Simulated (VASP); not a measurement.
Input of a VASP 6.6.1 run:

INCAR

```
PREC = Accurate
ENCUT = 520
EDIFF = 1E-6
ISMEAR = 0
SIGMA = 0.02
LREAL = False
LASPH = True
NELM = 60
ALGO = Normal
ISIF = 2
LWAVE = False
LCHARG = False
GGA = PE
NBANDS = 25
```

The input KPOINTS:

```
Automatic mesh
0
Gamma
  8 8 6
```

File POSCAR:

```
SiO2
1.0
    2.3035895684     -2.4657809962      0.0000000000
    2.3035895684      2.4657809962      0.0000000000
    0.0000000000      0.0000000000      4.3946576275
Si O
2 4
Direct
    0.3274124150      0.6725875850      0.2112906230
    0.6725875850      0.3274124150      0.7112906230
    0.1504815484      0.3734577482      0.8944128035
    0.8495184516      0.6265422518      0.3944128035
    0.3734577482      0.1504815484      0.3944128035
    0.6265422518      0.8495184516      0.8944128035
```

Potentials or basis: VASP PAW PBE potentials, release 64 (Si, O).

The run is started by

```console
$ cat potpaw_PBE.64/Si/POTCAR potpaw_PBE.64/O/POTCAR > POTCAR
$ mpirun -np 1 vasp_std > vasp.out
```

What does it give for the pressure?

0.2 GPa.

What does it give for the band gap on the k mesh?

1.75 eV, indirect (least direct gap 2.49 eV).

Forces in eV/Å, atoms in the order of the input:
```
Si   0.000  0.012  0.018
Si   0.000 -0.012  0.018
O    0.007 -0.002 -0.009
O   -0.007  0.002 -0.009
O    0.007  0.002 -0.009
O   -0.007 -0.002 -0.009
```

A k mesh can miss the band edges. PBE gaps usually lie below the measured ones, often by a third to a half.

The PBE single point behind this (6 atoms in its input) took 74 s of wall time on one MPI rank of Intel Xeon Platinum 8375C (Ice Lake). The host was shared with other jobs, which can slow a run.
